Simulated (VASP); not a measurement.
Set up this calculation in VASP 6.6.1, as the native input.

* Task: single point
* Functional: PBE
* Potentials or basis: VASP PAW PBE potentials, release 64 (Mn_pv, Ru_pv, Se)
* Cutoff: 520 eV
* k mesh: 2 × 2 × 3
* Occupations: gaussian, width 0.15 eV
* Spin: collinear spin, ferromagnetic start
* Starting moments: [4.0, 4.0, 1.0, 0.0, 0.0, 0.0, 0.0] μB
* Dipole correction: no
* Further INCAR settings: ALGO = Normal; EDIFF = 1e-07; NBANDS = 45

The structure of Mn2RuSe4 lies in POSCAR:

```
Mn2RuSe4
1.0
    7.9240707356     -0.0000000037      0.0000000000
   -3.9620353646      6.8624465603      0.0000000000
    0.0000000000      0.0000000000      4.5497977069
Mn Ru Se
2 1 4
Direct
    0.3333333333      0.6666666667      0.5000000000
    0.6666666667      0.3333333333      0.5000000000
    0.0000000000      0.0000000000      0.5000000000
    0.5000000000      0.0000000000      0.5000000000
    0.0000000000      0.5000000000      0.5000000000
    0.5000000000      0.5000000000      0.5000000000
    0.0000000000      0.0000000000      0.0000000000
```

The cell was generated, and may not be a known phase.

One way to write it, as run:

INCAR

```
PREC = Accurate
ENCUT = 520
EDIFF = 1E-7
ISMEAR = 0
SIGMA = 0.15
LREAL = F
LASPH = T
NELM = 150
ALGO = Normal
ISIF = 2
LWAVE = F
LCHARG = F
ISPIN = 2
MAGMOM = 4 4 1 0 0 0 0
LORBIT = 11
LMAXMIX = 4
GGA = PE
NBANDS = 45
```

KPOINTS

```
Automatic mesh
0
Gamma
  2 2 3
```

Potentials or basis: VASP PAW PBE potentials, release 64 (Mn_pv, Ru_pv, Se).

Run with:

```console
$ cat potpaw_PBE.64/Mn_pv/POTCAR potpaw_PBE.64/Ru_pv/POTCAR potpaw_PBE.64/Se/POTCAR > POTCAR
$ mpirun -np 1 vasp_std > vasp.out
```

Results of the run:

* Pressure: 0.3 GPa
* Net moment: 9.30 μB per cell
* Site moments: Mn +3.80; Ru +0.89; Se -0.03, -0.05 (each value once) μB
* Valence electrons inside the program's atomic spheres: Mn 11.53; Ru 12.44; Se 3.87, 3.86 (each value once)

Caveat: the k points lie up to 0.46 Å⁻¹ apart; the run started ferromagnetic, and an antiferromagnetic order may lie lower in energy.

It took 81 s on 1 thread of AMD EPYC 9R45 96-Core Processor (Zen 5), with other jobs on the host, peak memory 0.44 GiB.
